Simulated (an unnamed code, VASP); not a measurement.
## As: VASP beside the unnamed code

```
As
1.0
     2.67508    0.00000    0.00000
     0.00000    2.67508    0.00000
     0.00000    0.00000    2.67508
As
1
Direct
  0.00000 0.00000 0.00000
```

Alike in both runs: task single point; functional LDA; k mesh 13 × 13 × 13; occupations fermi-dirac, width 0.1 eV; no spin polarisation.

|  | VASP | unnamed code |
| --- | --- | --- |
| version | VASP 6.6.1 | unnamed code |
| potentials or method | VASP PAW LDA potentials, release 64 (As), cutoff 520 eV | plane waves (420 eV) with PAW, scalar-relativistic |
| valence electrons in the cell | 5 | 15 |

```tsv
	VASP	unnamed code	unnamed code less VASP
pressure (GPa)	0.3	0.0	-0.40
```

LDA's correlation is that of Perdew and Zunger in VASP and of Perdew and Wang (1992) in the unnamed code. VASP's potentials hold 5 valence electrons a cell and the unnamed code's 15, so a difference there can come from the potentials and not from the codes.
